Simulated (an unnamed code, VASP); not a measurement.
**FeBrO: VASP beside the unnamed code**

The input INCAR:

```
PREC = Accurate
ENCUT = 520
EDIFF = 1E-6
ISMEAR = -1
SIGMA = 0.1
LREAL = F
LASPH = T
NELM = 150
ALGO = Normal
ISIF = 2
LWAVE = F
LCHARG = F
ISPIN = 2
MAGMOM = 0.4 0.4 0 0 0 0
LORBIT = 11
LMAXMIX = 4
LDAU = T
LDAUTYPE = 2
LDAUL = 2 -1 -1
LDAUU = 5.3 0 0
LDAUJ = 0 0 0
LDAUPRINT = 1
GGA = PE
NBANDS = 34
```

Contents of KPOINTS:

```
regular mesh
0
Gamma
  6 6 3
```

Contents of POSCAR:

```
FeBrO
1.0
    3.3910107500      0.0000000000      0.0000000000
    0.0000000000      3.8534210800      0.0000000000
    0.0000000000      0.0000000000      7.8609795900
Fe Br O
2 2 2
Direct
    0.5000000000      0.0000000000      0.0970000000
    0.0000000000      0.5000000000      0.9030000000
    0.0000000000      0.0000000000      0.3050000000
    0.5000000000      0.5000000000      0.6950000000
    0.0000000000      0.0000000000      0.9170000000
    0.5000000000      0.5000000000      0.0830000000
```

Input for the unnamed code:

```yaml
crystal:
  lattice:
    - [3.39101075, 0.0, 0.0]
    - [0.0, 3.85342108, 0.0]
    - [0.0, 0.0, 7.86097959]
  atoms:
    - { symbol: Fe, position: [0.5, 0.0, 0.097], spin: 0.4 }
    - { symbol: Fe, position: [0.0, 0.5, 0.903], spin: 0.4 }
    - { symbol: Br, position: [0.0, 0.0, 0.305] }
    - { symbol: Br, position: [0.5, 0.5, 0.695] }
    - { symbol: O, position: [0.0, 0.0, 0.917] }
    - { symbol: O, position: [0.5, 0.5, 0.083] }
magnetization:
  spin_polarized: true
hamiltonian:
  xc: pbe
  pseudopotentials: { kind: paw }
  hubbard: { sites: [{ species: Fe, l: d, u_eff: 5.3 }] }
basis:
  ecutwfc: 420
kpoints:
  mp_grid: { grid: [6, 6, 3] }
scf:
  occupations: { method: fermi_dirac, width: 0.1 }
  lower_state_search: "off"
output:
  forces: true
  stress: true
```

Change from the starting cell: parallel moments scaled by 0.1, free total moment.

Alike in both runs: task single point; functional PBE; k mesh 6 × 6 × 3; occupations fermi-dirac, width 0.1 eV; collinear spin; Hubbard terms Fe d U = 5.3 eV.

```csv
,VASP,unnamed code
version,VASP 6.6.1,unnamed code
potentials or method,"VASP PAW PBE potentials, release 64 (Fe, Br, O)","PAW, plane waves, scalar-relativistic"
plane-wave cutoff (eV),520,420
valence electrons in the cell,42,58
```

```csv
,VASP,unnamed code,unnamed code less VASP
pressure (GPa),8.0,0.3,-7.68
"traceless stress, the component that is largest in VASP (GPa)",-4.08,1.22,+5.304
rms of the force components (eV/Å),0.787,0.809,+0.0229
net moment per atom (μB),1.00,0.33,-0.666
size of the moment on the site where the two differ most (μB),3.34,1.20,-2.134
```

The net moments are unlike, so the other rows may belong to different states. Site moments also hang on the region over which each program counts them. The programs project onto different local orbitals, so the same U acts differently, and such runs can settle in different states. Atom by atom the forces differ by 0.491 eV/Å (rms over components). VASP's potentials hold 42 valence electrons a cell and the unnamed code's 58, so a difference there can come from the potentials and not from the codes.

Run times:

|  | VASP | unnamed code |
| --- | --- | --- |
| wall time | not given | 37 s |
| run on | 1 core | 2 threads |
| processor | Intel Xeon 6975P-C (Granite Rapids) | Arm Neoverse N1 |
| launch command | `mpirun -np 1 vasp_std > vasp.out` | `dft run input.yaml --threads 2 --pin off --max-ram 5120MiB --backend cpu --events-out ev --progress --plain --runs-dir out` |

Each time is that of a single run on a host shared with other jobs, which can slow it. A time includes anything else that the run computed. The unnamed code was a development build.
